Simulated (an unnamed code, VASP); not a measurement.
Si2Mo: VASP beside the unnamed code

Contents of INCAR:

```
ALGO = Normal ; EDIFF = 1E-6
EDIFFG = -0.01 ; ENCUT = 600
GGA = CA ; IBRION = 2
ISIF = 3 ; ISMEAR = -1
LASPH = True ; LCHARG = False
LREAL = False ; LWAVE = False
NELM = 80 ; NSW = 80
PREC = Accurate ; SIGMA = 0.1
```

KPOINTS

```
k-points
0
Gamma
  10 10 10
```

File POSCAR:

```
Si2Mo
1.0
   -1.6000000000      1.6000000000      3.9305000000
    1.6000000000     -1.6000000000      3.9305000000
    1.6000000000      1.6000000000     -3.9305000000
Si Mo
2 1
Direct
    0.3330000000      0.3330000000      0.0000000000
    0.6670000000      0.6670000000      0.0000000000
    0.0000000000      0.0000000000      0.0000000000
```

Input for the unnamed code:

```yaml
crystal:
  lattice:
    - [-1.6, 1.6, 3.9305]
    - [1.6, -1.6, 3.9305]
    - [1.6, 1.6, -3.9305]
  atoms:
    - { symbol: Si, position: [0.333, 0.333, 0.0] }
    - { symbol: Si, position: [0.667, 0.667, 0.0] }
    - { symbol: Mo, position: [0.0, 0.0, 0.0] }
  symmetry: { tolerance: 0.0003 }
hamiltonian:
  xc: lda
  pseudopotentials: { kind: paw, paw: { folder: soft_1 } }
basis:
  ecutwfc: 420
magnetization:
  spin_polarized: false
scf:
  occupations: { method: fermi_dirac, width: 0.1 }
kpoints:
  mp_grid: { grid: [10, 10, 10], shift: [0, 0, 0] }
output:
  forces: true
  stress: true
  eigenvalues: true
relax:
  max_steps: 60
  cell: {}
```

Alike in both runs: task relaxation of cell and atoms; functional LDA; k mesh 10 × 10 × 10; occupations fermi-dirac, width 0.1 eV; no spin polarisation.

|  | VASP | unnamed code |
| --- | --- | --- |
| version | VASP 6.6.1 | unnamed code |
| potentials or method | VASP PAW LDA potentials, release 64 (Si, Mo_sv), cutoff 600 eV | PAW plane waves |
| valence electrons in the cell | 22 | 22 |

```tsv
	VASP	unnamed code	unnamed code less VASP
gap on the k mesh at the Fermi level, each at its own relaxed structure (eV)	none	none	-
relaxed volume (Å³/atom)	13.10	13.06	-0.035
relaxed cell length with the largest relative difference (Å)	4.494	4.491	-0.0037
```

LDA's correlation is that of Perdew and Zunger in VASP and of Perdew and Wang (1992) in the unnamed code. A gap of «none» marks a metal or a gap that the smearing closes.

Cost of the runs:

- unnamed code: 8.2 s of wall time on 2 threads of an Arm Neoverse V2, started by `dft run input.yaml --threads 2 --pin off --max-ram 5632MiB --backend cpu --events-out ev --progress --plain --runs-dir out`.

Each run was timed once on a host shared with other jobs, which can slow it. The unnamed code's time covers its whole relaxation, of 5 steps. The unnamed code was a development build.
